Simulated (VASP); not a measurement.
# In (Fd-3m) in VASP: further runs

Runs on In. Level: PBE. Tasks: electric field gradients.

Everything below comes from runs of VASP 6.6.1. Logs are shortened: lines on timing, memory, paths and dates and some standing lists are left out, and cuts for length are marked.

### Step 1. The cell of the first run

The structure is cubic, space group Fd-3m (No. 227). The conventional cell has a = 6.662 Å, b = 6.662 Å, c = 6.662 Å, α = 90.00°, β = 90.00°, γ = 90.00°. Within 3.8 Å of In (site symmetry -43m) lie 4 In at 2.88 Å.

### Step 2. Electric field gradients, PBE (volume scaled by 0.97)

INCAR reads:

```
PREC     = Accurate       # precision mode
ENCUT    = 520            # plane-wave cutoff, eV
EDIFF    = 1E-8           # SCF threshold, eV
ISMEAR   = -1             # smearing method
SIGMA    = 0.05           # smearing width, eV
LREAL    = F              # projectors in reciprocal space
LASPH    = T              # aspherical terms in the spheres
NELM     = 100            # most SCF steps
ALGO     = Normal         # electronic algorithm
ISIF     = 2              # what is computed and relaxed
LWAVE    = F              # write WAVECAR
LCHARG   = F              # write CHGCAR
GGA      = PE             # functional
LEFG     = T            
NBANDS   = 20             # bands
```

KPOINTS reads:

```
Automatic mesh
0
Gamma
  9 9 9
```

POSCAR reads:

```
In
1.0
    0.0000000000      3.3307834647      3.3307834647
    3.3307834647      0.0000000000      3.3307834647
    3.3307834647      3.3307834647      0.0000000000
In
2
Direct
    0.0000000000      0.0000000000      0.0000000000
    0.2500000000      0.2500000000      0.2500000000
```

Potentials or basis: VASP PAW PBE potentials, release 64 (In_d).

Launch:

```bash
cat potpaw_PBE.64/In_d/POTCAR > POTCAR
mpirun -np 1 vasp_std > vasp.out
```

OUTCAR:

```text
PREC = Accurate
   ENCUT = 520
   EDIFF = 1E-8
   ISMEAR = -1
   LREAL = F
   LASPH = T
   NELM = 100
   ISIF = 2
   GGA = PE

 ion  position               nearest neighbor table
   1  0.000  0.000  0.000-   2 2.88   2 2.88   2 2.88   2 2.88
   2  0.250  0.250  0.250-   1 2.88   1 2.88   1 2.88   1 2.88

  LATTYP: Found a face centered cubic cell.
 ALAT       =     6.6615669294

  Lattice vectors:

 A1 = (   0.0000000000,   3.3307834647,   3.3307834647)
 A2 = (   3.3307834647,   0.0000000000,   3.3307834647)
 A3 = (   3.3307834647,   3.3307834647,   0.0000000000)

Analysis of symmetry for initial positions (statically):
=====================================================================
 Subroutine PRICEL returns:
 Original cell was already a primitive cell.

 Routine SETGRP: Setting up the symmetry group for a
 face centered cubic supercell.

 Subroutine GETGRP returns: Found 48 space group operations
 (whereof 24 operations were pure point group operations)
 out of a pool of 48 trial point group operations.

The static configuration has the point symmetry T_d .
 The point group associated with its full space group is O_h .

Analysis of symmetry for dynamics (positions and initial velocities):
=====================================================================
 Subroutine PRICEL returns:
 Original cell was already a primitive cell.

 Routine SETGRP: Setting up the symmetry group for a
 face centered cubic supercell.

 Subroutine GETGRP returns: Found 48 space group operations
 (whereof 24 operations were pure point group operations)
 out of a pool of 48 trial point group operations.

The dynamic configuration has the point symmetry T_d .
 The point group associated with its full space group is O_h .

 Subroutine INISYM returns: Found 48 space group operations
 (whereof 24 operations are pure point group operations),
 and found     1 'primitive' translations

----------------------------------------------------------------------------------------

                                     Primitive cell

  volume of cell :      73.9042

  direct lattice vectors                    reciprocal lattice vectors
     0.000000000  3.330783465  3.330783465    -0.150114832  0.150114832  0.150114832
     3.330783465  0.000000000  3.330783465     0.150114832 -0.150114832  0.150114832
     3.330783465  3.330783465  0.000000000     0.150114832  0.150114832 -0.150114832

  length of vectors
     4.710439149  4.710439149  4.710439149     0.260006516  0.260006516  0.260006516

  position of ions in fractional coordinates (direct lattice)
     0.000000000  0.000000000  0.000000000
     0.250000000  0.250000000  0.250000000

  ion indices of the primitive-cell ions
   primitive index   ion index
                 1           1
                 2           2

----------------------------------------------------------------------------------------

 KPOINTS: Automatic mesh

Automatic generation of k-mesh.
 Grid dimensions read from file:
 generate k-points for:    9    9    9

 Generating k-lattice:

  Cartesian coordinates                     Fractional coordinates (reciprocal lattice)
    -0.016679426  0.016679426  0.016679426     0.111111111  0.000000000  0.000000000
     0.016679426 -0.016679426  0.016679426     0.000000000  0.111111111  0.000000000
     0.016679426  0.016679426 -0.016679426     0.000000000  0.000000000  0.111111111

  Length of vectors
     0.028889613  0.028889613  0.028889613

  Shift w.r.t. Gamma in fractional coordinates (k-lattice)
     0.000000000  0.000000000  0.000000000

 Subroutine IBZKPT returns following result:
 ===========================================

 Found     35 irreducible k-points:

 Following reciprocal coordinates:
            Coordinates               Weight
  0.000000  0.000000  0.000000      1.000000
  0.111111  0.000000  0.000000      8.000000
  0.222222  0.000000  0.000000      8.000000
  0.333333  0.000000  0.000000      8.000000
  0.444444  0.000000  0.000000      8.000000
  0.111111  0.111111  0.000000      6.000000
[... 16 lines left out ...]
 -0.333333  0.333333  0.000000     12.000000
  0.444444  0.444444  0.000000      6.000000
 [... further k-points ...]
   k-points           NKPTS =     35   k-points in BZ     NKDIM =     35   number of bands    NBANDS=     20
   number of dos      NEDOS =    301   number of ions     NIONS =      2
   total plane-waves  NPLWV =  46656
   dimension x,y,z NGX =    36 NGY =   36 NGZ =   36
   dimension x,y,z NGXF=    72 NGYF=   72 NGZF=   72
   ions per type =               2
   NGX,Y,Z   is equivalent  to a cutoff of  12.71, 12.71, 12.71 a.u.
   NGXF,Y,Z  is equivalent  to a cutoff of  25.41, 25.41, 25.41 a.u.
 SYSTEM =  unknown system
   PREC   = accura    normal or accurate (medium, high low for compatibility)
   ISTART =      0    job   : 0-new  1-cont  2-samecut
   ICHARG =      2    charge: 1-file 2-atom 10-const
   ISPIN  =      1    spin polarized calculation?
   LNONCOLLINEAR =      F non collinear calculations
   LSORBIT =      F    spin-orbit coupling
   LASPH  =      T    aspherical Exc in radial PAW
   ENCUT  =  520.0 eV  38.22 Ry    6.18 a.u.   8.76  8.76  8.76*2*pi/ulx,y,z
   NELM   =    100;   NELMIN=  2; NELMDL= -5     # of ELM steps
   EDIFF  = 0.1E-07   stopping-criterion for ELM
   LREAL  =      F    real-space projection
   EDIFFG = 0.1E-06   stopping-criterion for IOM
   NSW    =      0    number of steps for IOM
   IBRION =     -1    ionic relax: 0-MD 1-quasi-New 2-CG
   NFREE  =      0    steps in history (QN), initial steepest desc. (CG)
   ISIF   =      2    stress and relaxation
   ISYM   =      2    0-nonsym 1-usesym 2-fastsym
   POTIM  = 0.5000    time-step for ionic-motion
   TEBEG  =    0.0;   TEEND  =   0.0 temperature during run
   PSTRESS=    0.0 pullay stress
   NELECT =      26.0000    total number of electrons
   NUPDOWN=      -1.0000    fix difference up-down
   EMIN   =  10.00;   EMAX   =-10.00  energy-range for DOS
   EFERMI =   0.00;   METHOD = LEGACY
   ISMEAR =    -1;   SIGMA  =   0.05  broadening in eV -4-tet -1-fermi 0-gaus
   EFERMI_NEDOS =   21; number of points for ismear=-14 and -15
   IALGO  =     38    algorithm
   IMIX   =      4    mixing-type and parameters
     AMIX     =   0.40;   BMIX     =  1.00
     AMIX_MAG =   1.60;   BMIX_MAG =  1.00
  volume/ion in A,a.u.               =      36.95       249.37
  Fermi-wavevector in a.u.,A,eV,Ry     =   1.155694  2.183945 18.172333  1.335629
  Thomas-Fermi vector in A             =   2.292320
   LORBIT       =      0    0 simple, 1 ext, 2 COOP (PROOUT), +10 PAW based schemes
   GGA     = PE    functional components
   LHFCALC =     F    Hartree Fock is set to
   AEXX    =    0.0000 exact exchange contribution
   IVDW    =     0    specifies the selected vdW correction
   LEPSILON=     F    determine dielectric tensor
   LRPA    =     F    only Hartree local field effects (RPA)
 non-spin polarized calculation
  energy-cutoff  :      520.00
  volume of cell :       73.90
 maximum number of plane-waves:      2006
   NGX = 17   NGY = 17   NGZ = 17

 number of electron      26.0000015 magnetization

 Free energy of the ion-electron system (eV)
  ---------------------------------------------------
  ext. energy  EPLUGINS =         0.00000000
  ---------------------------------------------------
  free energy    TOTEN  =        -4.44345327 eV

  energy without entropy =       -4.42798879  energy(sigma->0) =       -4.43572103

 E-fermi :   3.8498     XC(G=0):  -8.4137

 val. band max:        3.8238813311   @ k =   0.3333   0.3333   0.0000
 cond. band min:       3.8749341629   @ k =   0.4444   0.3333   0.1111
 fundamental gap:      0.0510528318
 Fermi energy:         3.8498319206

 k-point     1 :       0.0000    0.0000    0.0000
  band No.  band energies     occupation
      1     -10.8011      2.00000
      2     -10.8011      2.00000
      3     -10.8011      2.00000
      4     -10.7363      2.00000
      5     -10.7363      2.00000
      6     -10.3218      2.00000
[... 12 lines left out ...]
     19       9.8631      0.00000
     20      12.9568      0.00000

 k-point     2 :       0.1111    0.0000    0.0000
  band No.  band energies     occupation
      1     -10.8150      2.00000
      2     -10.8150      2.00000
      3     -10.7979      2.00000
      4     -10.7167      2.00000
      5     -10.7167      2.00000
      6     -10.3370      2.00000
[... 12 lines left out ...]
     19      10.5796      0.00000
     20      12.1524      0.00000
[... 465 lines left out ...]
      3     -10.7062      2.00000
      4     -10.5621      2.00000
      5     -10.5448      2.00000
      6     -10.5289      2.00000
[... 12 lines left out ...]
     19      11.3829      0.00000
     20      12.4564      0.00000

 k-point    24 :       0.4444    0.4444    0.0000
  band No.  band energies     occupation
      1     -10.8618      2.00000
      2     -10.8618      2.00000
      3     -10.7510      2.00000
      4     -10.6725      2.00000
      5     -10.5425      2.00000
      6     -10.4625      2.00000
[... 12 lines left out ...]
     19      14.0316      0.00000
     20      15.2217      0.00000

 [... further k-points ...]
[... 5 lines left out ...]
  --------------------------------------------------------------------------------------
  -------------------------------------------------------------------------------------
  Total        0.3204932      0.3204932      0.3204932     -0.0000000     -0.0000000     -0.0000000
  in kB        6.9480065      6.9480065      6.9480065     -0.0000000     -0.0000000     -0.0000000
  external PRESSURE =       6.9480065 kB  Pullay stress =       0.0000000 kB

 VOLUME and BASIS-vectors are now :
 -----------------------------------------------------------------------------
  energy-cutoff  :      520.00
  volume of cell :       73.90
      direct lattice vectors                 reciprocal lattice vectors
     0.000000000  3.330783465  3.330783465    -0.150114832  0.150114832  0.150114832
     3.330783465  0.000000000  3.330783465     0.150114832 -0.150114832  0.150114832
     3.330783465  3.330783465  0.000000000     0.150114832  0.150114832 -0.150114832

 POSITION                                       TOTAL-FORCE (eV/Angst)
 -----------------------------------------------------------------------------------
      0.00000      0.00000      0.00000        -0.000000     -0.000000     -0.000000
      1.66539      1.66539      1.66539         0.000000      0.000000      0.000000
 -----------------------------------------------------------------------------------
    total drift:                                0.000000      0.000000      0.000000

  FREE ENERGIE OF THE ION-ELECTRON SYSTEM (eV)
  ---------------------------------------------------
  free  energy   TOTEN  =        -4.4434532740 eV

  energy  without entropy=       -4.4279887874  energy(sigma->0) =       -4.43572103

 Electric field gradients (V/A^2)
---------------------------------------------------------------------
 ion       V_xx      V_yy      V_zz      V_xy      V_xz      V_yz
---------------------------------------------------------------------
   1       0.000    -0.000    -0.000     0.002     0.002     0.002
   2       0.000    -0.000    -0.000     0.002     0.002     0.002
---------------------------------------------------------------------

 Electric field gradients after diagonalization (V/A^2)
 (convention: |V_zz| > |V_xx| > |V_yy|)
----------------------------------------------------------------------
 ion       V_xx      V_yy      V_zz     asymmetry (V_yy - V_xx)/ V_zz
----------------------------------------------------------------------
   1      -0.002    -0.002     0.004       0.000
   2      -0.002    -0.002     0.004       0.000
----------------------------------------------------------------------

           NMR quadrupolar parameters

 Cq : quadrupolar parameter    Cq=e*Q*V_zz/h
 eta: asymmetry parameters     (V_yy - V_xx)/ V_zz
 Q  : nuclear electric quadrupole moment in mb (millibarn)
----------------------------------------------------------------------
 ion       Cq(MHz)       eta       Q (mb)
----------------------------------------------------------------------
   1       0.000       0.000       1.000
   2       0.000       0.000       1.000
----------------------------------------------------------------------
```

It took 29 s on 1 thread of Intel Xeon Platinum 8559C (Emerald Rapids), shared host; peak memory 0.21 GiB.

What came out:

| Item | Value |
| --- | --- |
| Free energy | -4.4435 eV |
| Pressure | 0.7 GPa |
| Band gap on the k mesh | zero (band 13 reaches 6.17 eV, above the bottom of band 14 at 3.07 eV) |

Levels at points of the mesh, in eV from the Fermi level:
```
           k point  band 11  band 12  band 13  band 14  band 15  band 16
(0.00, 0.00, 0.00)    -7.97     2.18     2.32     2.32     2.32     3.98
```

Caveat: the cell differs from its parent crystal (volume scaled by 0.97); without QUAD_EFG the Cq values of the log hold for a quadrupole moment of 1 mb, not for the nuclei; spin-orbit coupling is left out, which moves the levels of the heavy elements.

### Step 3. Electric field gradients, PBE

This run uses another cell than the first one, of 38.09 Å³/atom, 1.031 times its volume.

INCAR reads:

```
SYSTEM = In
PREC = Accurate
ENCUT = 520
EDIFF = 1E-8
ISMEAR = -1
SIGMA = 0.05
LREAL = .False.
LASPH = .True.
NELM = 100
ALGO = Normal
ISIF = 2
LWAVE = .False.
LCHARG = .False.
GGA = PE
LEFG = .True.
NBANDS = 20
```

KPOINTS reads:

```
Automatic mesh
0
Gamma
  9 9 9
  0 0 0
```

POSCAR reads:

```
In
1.0
    0.0000000000      3.3647733987      3.3647733987
    3.3647733987      0.0000000000      3.3647733987
    3.3647733987      3.3647733987      0.0000000000
In
2
Direct
    0.0000000000      0.0000000000      0.0000000000
    0.2500000000      0.2500000000      0.2500000000
```

Potentials or basis: VASP PAW PBE potentials, release 64 (In_d).

Launch:

```bash
cat potpaw_PBE.64/In_d/POTCAR > POTCAR
mpirun -np 1 vasp_std > vasp.out
```

OUTCAR:

```text
SYSTEM = In
   PREC = Accurate
   ENCUT = 520
   EDIFF = 1E-8
   ISMEAR = -1
   LREAL = .False.
   LASPH = .True.
   NELM = 100
   ISIF = 2
   GGA = PE

 ion  position               nearest neighbor table
   1  0.000  0.000  0.000-   2 2.91   2 2.91   2 2.91   2 2.91
   2  0.250  0.250  0.250-   1 2.91   1 2.91   1 2.91   1 2.91

  LATTYP: Found a face centered cubic cell.
 ALAT       =     6.7295467974

  Lattice vectors:

 A1 = (   0.0000000000,   3.3647733987,   3.3647733987)
 A2 = (   3.3647733987,   0.0000000000,   3.3647733987)
 A3 = (   3.3647733987,   3.3647733987,   0.0000000000)

Analysis of symmetry for initial positions (statically):
=====================================================================
 Subroutine PRICEL returns:
 Original cell was already a primitive cell.

 Routine SETGRP: Setting up the symmetry group for a
 face centered cubic supercell.

 Subroutine GETGRP returns: Found 48 space group operations
[... 740 lines left out ...]
  volume of cell :       76.19
      direct lattice vectors                 reciprocal lattice vectors
     0.000000000  3.364773399  3.364773399    -0.148598417  0.148598417  0.148598417
     3.364773399  0.000000000  3.364773399     0.148598417 -0.148598417  0.148598417
     3.364773399  3.364773399  0.000000000     0.148598417  0.148598417 -0.148598417

 POSITION                                       TOTAL-FORCE (eV/Angst)
 -----------------------------------------------------------------------------------
      0.00000      0.00000      0.00000        -0.000000     -0.000000     -0.000000
      1.68239      1.68239      1.68239         0.000000      0.000000      0.000000
 -----------------------------------------------------------------------------------
    total drift:                                0.000000      0.000000      0.000000

  FREE ENERGIE OF THE ION-ELECTRON SYSTEM (eV)
  ---------------------------------------------------
  free  energy   TOTEN  =        -4.4485744639 eV

  energy  without entropy=       -4.4322088162  energy(sigma->0) =       -4.44039164

 Electric field gradients (V/A^2)
---------------------------------------------------------------------
 ion       V_xx      V_yy      V_zz      V_xy      V_xz      V_yz
---------------------------------------------------------------------
   1      -0.000     0.000     0.000     0.001     0.001     0.001
   2      -0.000     0.000     0.000     0.001     0.001     0.001
---------------------------------------------------------------------

 Electric field gradients after diagonalization (V/A^2)
 (convention: |V_zz| > |V_xx| > |V_yy|)
----------------------------------------------------------------------
 ion       V_xx      V_yy      V_zz     asymmetry (V_yy - V_xx)/ V_zz
----------------------------------------------------------------------
   1      -0.001    -0.001     0.002       0.000
   2      -0.001    -0.001     0.002       0.000
----------------------------------------------------------------------

           NMR quadrupolar parameters

 Cq : quadrupolar parameter    Cq=e*Q*V_zz/h
 eta: asymmetry parameters     (V_yy - V_xx)/ V_zz
 Q  : nuclear electric quadrupole moment in mb (millibarn)
----------------------------------------------------------------------
 ion       Cq(MHz)       eta       Q (mb)
----------------------------------------------------------------------
   1       0.000       0.000       1.000
   2       0.000       0.000       1.000
----------------------------------------------------------------------
```

stdout:

```text
POSCAR found type information on POSCAR In
 POSCAR found :  1 types and       2 ions
 scaLAPACK will be used
 LDA part: xc-table for (Slater+PW92), standard interpolation
 POSCAR, INCAR and KPOINTS ok, starting setup
 FFT: planning ... GRIDC
 FFT: planning ... GRID_SOFT
 FFT: planning ... GRID
 WAVECAR not read
 entering main loop
ion   1

ion   2
```

Wall time 30 s (1 thread of Intel Xeon Platinum 8559C (Emerald Rapids), shared host); peak memory 0.21 GiB.

What came out:

```yaml
Free_energy: -4.4486 eV
Pressure: 0.0 GPa
Band_gap_on_the_k_mesh: zero (band 13 reaches 5.86 eV, above the bottom of band 14 at 2.89 eV)
```

Levels at points of the mesh, in eV from the Fermi level:
| k point | band 10 | band 11 | band 12 | band 13 | band 14 | band 15 | band 16 | band 17 |
| --- | --- | --- | --- | --- | --- | --- | --- | --- |
| (0.00, 0.00, 0.00) | -14.14 | -7.84 | 1.92 | 2.24 | 2.24 | 2.24 | 3.91 | 3.91 |

Caveat: without QUAD_EFG the Cq values of the log hold for a quadrupole moment of 1 mb, not for the nuclei; spin-orbit coupling is left out, which moves the levels of the heavy elements.

(Part 1 of 3 ends here.)
